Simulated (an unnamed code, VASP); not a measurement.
# Two plane-wave programs on Si3B5

```
Si B
1.0
     4.52417    0.00000    0.00000
     0.00000    4.52417    0.00000
     0.00000    0.00000    4.52417
Si B
3 5
Direct
  0.50000 0.50000 0.00000
  0.50000 0.00000 0.50000
  0.00000 0.50000 0.50000
  0.00000 0.00000 0.00000
  0.21918 0.78082 0.78082
  0.78082 0.21918 0.78082
  0.78082 0.78082 0.21918
  0.21918 0.21918 0.21918
```

Alike in both runs: task single point; functional PBE; k mesh 4 × 4 × 4; occupations gaussian, width 0.1 eV; no spin polarisation.

|  | VASP | unnamed code |
| --- | --- | --- |
| version | VASP 6.6.1 | unnamed code |
| potentials or method | VASP PAW PBE potentials, release 64 (Si, B) | scalar-relativistic, plane waves, PAW |
| plane-wave cutoff (eV) | 500 | 420 |
| valence electrons in the cell | 27 | 27 |

|  | VASP | unnamed code | unnamed code less VASP |
| --- | --- | --- | --- |
| gap on the k mesh at the Fermi level (eV) | none | none | - |
| pressure (GPa) | 0.3 | 0.3 | +0.03 |
| rms of the force components (eV/Å) | 0.003 | 0.000 | -0.0031 |

Atom by atom the forces differ by 0.004 eV/Å (rms over components). A gap of «none» marks a metal or a gap that the smearing closes. The functional is the same, so the differences come from potentials, cutoffs and numerics.

Time and hardware:

|  | VASP | unnamed code |
| --- | --- | --- |
| wall time | not given | 0.64 s |
| run on | 1 core | 1 thread |
| processor | Intel Xeon 8481C | AMD EPYC 9R45 (Zen 5) |
| launch command | `mpirun -np 1 vasp_std > vasp.out` | `dft run input.yaml --threads 1 --pin off --max-ram 2560MiB --backend cpu --events-out ev --progress --plain --runs-dir out` |

Each time is that of a single run on a host shared with other jobs, which can slow it. A run may also have computed things that aren't shown. The unnamed code was a development build. These times show the scale of the cost.
